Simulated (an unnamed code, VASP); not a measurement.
**One calculation of Sn3As2, two programs**

INCAR

```
PREC = Accurate ; ENCUT = 520
EDIFF = 1E-6 ; ISMEAR = 0
SIGMA = 0.1 ; LREAL = F
LASPH = T ; NELM = 80
ALGO = Fast ; ISIF = 2
LWAVE = F ; LCHARG = F
GGA = PE ; NBANDS = 63
```

The input KPOINTS:

```
Automatic mesh
0
Gamma
  3 3 3
```

File POSCAR:

```
Sn3As2
1.0
    3.3722959056      1.9469959489      6.1380849679
   -3.3722959056      1.9469959489      6.1380849679
    0.0000000000     -3.8939918978      6.1380849679
Sn As
6 4
Direct
    0.0562500000      0.4437500000      0.7500000000
    0.7500000000      0.0562500000      0.4437500000
    0.4437500000      0.7500000000      0.0562500000
    0.9437500000      0.5562500000      0.2500000000
    0.2500000000      0.9437500000      0.5562500000
    0.5562500000      0.2500000000      0.9437500000
    0.8521800000      0.8521800000      0.8521800000
    0.6478200000      0.6478200000      0.6478200000
    0.1478200000      0.1478200000      0.1478200000
    0.3521800000      0.3521800000      0.3521800000
```

Input for the unnamed code:

```yaml
crystal:
  lattice:
    - [3.3722959056, 1.9469959489, 6.1380849679]
    - [-3.3722959056, 1.9469959489, 6.1380849679]
    - [0.0, -3.8939918978, 6.1380849679]
  atoms:
    - { symbol: Sn, position: [0.05625, 0.44375, 0.75] }
    - { symbol: Sn, position: [0.75, 0.05625, 0.44375] }
    - { symbol: Sn, position: [0.44375, 0.75, 0.05625] }
    - { symbol: Sn, position: [0.94375, 0.55625, 0.25] }
    - { symbol: Sn, position: [0.25, 0.94375, 0.55625] }
    - { symbol: Sn, position: [0.55625, 0.25, 0.94375] }
    - { symbol: As, position: [0.85218, 0.85218, 0.85218] }
    - { symbol: As, position: [0.64782, 0.64782, 0.64782] }
    - { symbol: As, position: [0.14782, 0.14782, 0.14782] }
    - { symbol: As, position: [0.35218, 0.35218, 0.35218] }
basis:
  ecutwfc: 420
kpoints:
  mp_grid: { grid: [3, 3, 3] }
hamiltonian:
  xc: pbe
scf:
  occupations: { method: gaussian, width: 0.1 }
  lower_state_search: "off"
output:
  forces: true
  stress: true
  eigenvalues: true
```

Alike in both runs: task single point; functional PBE; k mesh 3 × 3 × 3; occupations gaussian, width 0.1 eV; no spin polarisation.

|  | VASP | unnamed code |
| --- | --- | --- |
| version | VASP 6.6.1 | unnamed code |
| potentials or method | VASP PAW PBE potentials, release 64 (Sn_d, As) | scalar-relativistic, plane waves, PAW |
| plane-wave cutoff (eV) | 520 | 420 |
| valence electrons in the cell | 104 | 144 |

VASP gave:

- gap on the k mesh at the Fermi level (eV): none
- pressure (GPa): 14.0
- traceless stress, the component that is largest in VASP (GPa): -1.41
- rms of the force components (eV/Å): 0.106

What did the unnamed code give for the same quantities?

gap on the k mesh at the Fermi level (eV): none; pressure (GPa): 14.0; traceless stress, the component that is largest in VASP (GPa): -1.39; rms of the force components (eV/Å): 0.106.

Atom by atom the forces differ by 0.000 eV/Å (rms over components). A gap of «none» marks a metal or a gap that the smearing closes. With one functional, cell and mesh, what is left measures potentials, basis and numerics. VASP's potentials hold 104 valence electrons a cell and the unnamed code's 144, so a difference there can come from the potentials and not from the codes.

The k mesh is coarse, so the values compare programs but aren't converged.

Run times:

- unnamed code: 13 s of wall time on 1 thread of an Intel Xeon Platinum 8259CL (Skylake/Cascade Lake), started by `dft run input.yaml --threads 1 --pin off --max-ram 2560MiB --backend cpu --events-out ev --progress --plain --runs-dir out`.

Each run was timed once on a shared host, so it is rough. A run may also have computed things that aren't shown. The unnamed code was a development build.
